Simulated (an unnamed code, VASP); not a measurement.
# Two plane-wave programs on BAs

POSCAR

```
BAs
1.0
    2.9343700000      0.0000000000      0.0000000000
    0.0000000000      2.9343700000      0.0000000000
    0.0000000000      0.0000000000      2.9343700000
B As
1 1
Direct
    0.5000000000      0.5000000000      0.5000000000
    0.0000000000      0.0000000000      0.0000000000
```

File INCAR.step1:

```
SYSTEM = BAs
PREC = Accurate ; ENCUT = 520
EDIFF = 1E-5 ; ISMEAR = -1
SIGMA = 0.05 ; LREAL = .False.
LASPH = .True. ; NELM = 100
ALGO = Normal ; ISIF = 2
LWAVE = .True. ; LCHARG = .False.
GGA = PE ; NBANDS = 11
```

File INCAR.step2:

```
SYSTEM = BAs
PREC = Accurate ; ENCUT = 520
EDIFF = 1E-6 ; ISMEAR = -1
SIGMA = 0.05 ; LREAL = .False.
LASPH = .True. ; NELM = 100
ALGO = Normal ; ISIF = 2
LWAVE = .False. ; LCHARG = .False.
GGA = PE ; LHFCALC = .True.
AEXX = 0.25 ; HFSCREEN = 0.3
PRECFOCK = Normal ; ISTART = 1
NBANDS = 11
```

The input KPOINTS:

```
Automatic mesh
0
Gamma
  5 5 5
  0 0 0
```

Contents of input:

```
crystal:
  lattice:
    - [2.93437, 0.0, 0.0]
    - [0.0, 2.93437, 0.0]
    - [0.0, 0.0, 2.93437]
  atoms:
    - { symbol: B, position: [0.5, 0.5, 0.5] }
    - { symbol: As, position: [0.0, 0.0, 0.0] }
hamiltonian:
  xc: { exchange: pbe, correlation: pbe, exx: { coeff: 0.25, omega: 0.3 } }
  pseudopotentials: { kind: paw }
kpoints:
  mp_grid: { grid: [5, 5, 5] }
  band_path:
    path:
      - [[0.0, 0.0, 0.0], [0.0, 0.5, 0.0], [0.5, 0.5, 0.0], [0.0, 0.0, 0.0], [0.5, 0.5, 0.5], [0.0, 0.5, 0.0]]
      - [[0.5, 0.5, 0.0], [0.5, 0.5, 0.5]]
    npoints: 4
scf:
  occupations: { method: fermi_dirac, width: 0.05 }
  n_extra_bands: 6
output:
  forces: true
  stress: true
  eigenvalues: true
  fatbands: false
```

Alike in both runs: functional PBE-based screened hybrid with a share of 0.25 of exact exchange and HFSCREEN = 0.3; k mesh 5 × 5 × 5; occupations fermi-dirac, width 0.05 eV; no spin polarisation.

|  | VASP | unnamed code |
| --- | --- | --- |
| version | VASP 6.6.1 | unnamed code |
| potentials or method | VASP PAW PBE potentials, release 64 (B, As) | unnamed-code PAW |
| plane-wave cutoff (eV) | 520 | 420 |
| valence electrons in the cell | 8 | 18 |
| task | single point | band structure |

|  | VASP | unnamed code | unnamed code less VASP |
| --- | --- | --- | --- |
| gap on the k mesh at the Fermi level (eV) | none | none | - |
| pressure (GPa) | -6.1 | -5.8 | +0.29 |

VASP's potentials were made for PBE, not for PBE-based screened hybrid. A gap of «none» marks a metal or a gap that the smearing closes. With one functional, cell and mesh, what is left measures potentials, basis and numerics. VASP's potentials hold 8 valence electrons a cell and the unnamed code's 18, so a difference there can come from the potentials and not from the codes.

The k mesh is coarse, so the values compare programs but aren't converged.

Cost of the runs:

|  | VASP | unnamed code |
| --- | --- | --- |
| wall time | not given | 21 s |
| run on | 1 core | 2 threads |
| processor | Intel Xeon 6975P-C (Granite Rapids) | AMD EPYC 7R13 (Zen 3) |
| GPUs | none | 1 NVIDIA H100 GPU |
| launch command | `mpirun -np 1 vasp_std > vasp.out` | not recorded |

Each time is that of a single run on a shared host, so it is rough. A time includes anything else that the run computed. The unnamed code was a development build. These times show the scale of the cost.
